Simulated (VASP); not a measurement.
Input of a VASP 6.6.1 run:

INCAR

```
PREC     = Accurate       # precision mode
ENCUT    = 420            # plane-wave cutoff, eV
EDIFF    = 1E-6           # SCF threshold, eV
ISMEAR   = -1             # smearing method
SIGMA    = 0.05           # smearing width, eV
LREAL    = Auto         
LASPH    = T              # aspherical terms in the spheres
NELM     = 200            # most SCF steps
ALGO     = Normal         # electronic algorithm
ISIF     = 2              # what is computed and relaxed
LWAVE    = F              # write WAVECAR
LCHARG   = T              # write CHGCAR
ISPIN    = 2              # spin polarisation
MAGMOM   = 0 0 0 0 0 0 0 0.167 0 0 0 0 0 0 0 0.167 0 0 0 0 0 0 0 0.167 0 0 0 0 0 0 0 0.167 0 0 0 0 0 0 0 0.167 0 0 0 0 0 0 0 0 0 0 0 0 0 0 0 0 0 0 0 0 0 0 0 0 0.167 # initial moments
LORBIT   = 11             # projections on sites
GGA      = PS             # functional
LELF     = T              # ELF
LVHAR    = T            
ISYM     = 0            
NBANDS   = 170            # bands
GGA_COMPAT= F
```

KPOINTS

```
Automatic mesh
0
Gamma
  1 1 1
  0.25 0.25 0.25
```

File POSCAR:

```
B32As32H
1.0
    9.5357640000      0.0000000000      0.0000000000
    0.0000000000      9.5357640000      0.0000000000
    0.0000000000      0.0000000000      9.5357640000
B As H
32 32 1
Direct
    0.9996080000      0.9990760000      0.9996140000
    0.0023340000      0.0017860000      0.5002700000
    0.9986730000      0.4990430000      0.0009690000
    0.9986890000      0.5001610000      0.5004860000
    0.4995770000      0.9981230000      0.0009740000
    0.5006970000      0.9981610000      0.5004900000
    0.4985310000      0.4979800000      0.0021130000
    0.4931790000      0.4926470000      0.5005620000
    0.2491820000      0.2486390000      0.0009980000
    0.2473440000      0.2468040000      0.5003190000
    0.2469780000      0.7486840000      0.0025370000
    0.2495210000      0.7487840000      0.5009080000
    0.7492240000      0.2464210000      0.0025570000
    0.7493140000      0.2489800000      0.5008950000
    0.7492730000      0.7487280000      0.0008910000
    0.7706600000      0.7700480000      0.4779460000
    0.2501490000      0.9989180000      0.2503970000
    0.2493490000      0.9980990000      0.7504100000
    0.2493850000      0.4989950000      0.2515090000
    0.2474990000      0.4980580000      0.7513510000
    0.7498640000      0.0020600000      0.2475440000
    0.7492840000      0.9981660000      0.7495690000
    0.7493120000      0.4997630000      0.2510930000
    0.7491150000      0.4924610000      0.7576660000
    0.9994380000      0.2496040000      0.2504050000
    0.9986320000      0.2488260000      0.7504060000
    0.0026660000      0.7493410000      0.2474730000
    0.9987050000      0.7487270000      0.7495650000
    0.4995570000      0.2488600000      0.2514960000
    0.4986040000      0.2469640000      0.7513460000
    0.5002960000      0.7487400000      0.2511050000
    0.4930120000      0.7486140000      0.7576540000
    0.1244830000      0.1239570000      0.1258560000
    0.1248610000      0.1243310000      0.6263260000
    0.1251790000      0.6240060000      0.1255930000
    0.1242230000      0.6240190000      0.6259400000
    0.6245540000      0.1245960000      0.1256180000
    0.6245710000      0.1236820000      0.6259470000
    0.6244280000      0.6238770000      0.1260560000
    0.5942660000      0.5937570000      0.6574710000
    0.3740930000      0.3735620000      0.1273240000
    0.3700330000      0.3694980000      0.6266500000
    0.3746140000      0.8733580000      0.1261310000
    0.3753130000      0.8733390000      0.6257410000
    0.8739110000      0.3740720000      0.1261150000
    0.8738480000      0.3747730000      0.6257350000
    0.8752330000      0.8746980000      0.1249850000
    0.8793210000      0.8787700000      0.6245280000
    0.3747020000      0.1235420000      0.3764120000
    0.3740980000      0.1226680000      0.8765480000
    0.3749900000      0.6242480000      0.3767910000
    0.3698250000      0.6230000000      0.8803190000
    0.8749730000      0.1251020000      0.3753990000
    0.8739980000      0.1235820000      0.8757160000
    0.8798210000      0.6258480000      0.3701460000
    0.8738330000      0.6242470000      0.8759080000
    0.1240570000      0.3741480000      0.3764250000
    0.1232040000      0.3735530000      0.8765580000
    0.1256640000      0.8744380000      0.3753840000
    0.1241090000      0.8734560000      0.8757130000
    0.6247990000      0.3744780000      0.3767870000
    0.6235480000      0.3692690000      0.8803310000
    0.6263710000      0.8791790000      0.3702380000
    0.6248010000      0.8733030000      0.8759120000
    0.6972820000      0.6961390000      0.5526770000
```

Potentials or basis: VASP PAW PBE potentials, release 64 (B, As, H).

The run is started by

```bash
$ cat potpaw_PBE.64/B/POTCAR potpaw_PBE.64/As/POTCAR potpaw_PBE.64/H/POTCAR > POTCAR
$ mpirun -np 1 vasp_std > vasp.out
```

Problem. What does it give for the pressure?

Solution. 2.2 GPa.

Problem. Predict the site moments.

Solution. B -0.00, +0.00, +0.01, +0.08 (each value once); As +0.00, +0.16, +0.01 (each value once); H +0.01 μB.

Stress tensor (GPa, compression positive):
```
 2.23  0.67 -0.96
 0.67  2.23 -0.96
-0.96 -0.96  2.25
```

Caveat: the PAW data sets were made with another functional, which shifts forces and pressure a little.

The PBEsol single point behind this (65 atoms in its input) took 25 min on one MPI rank of Intel Xeon 8259CL. The host was shared with other jobs, which can slow a run.
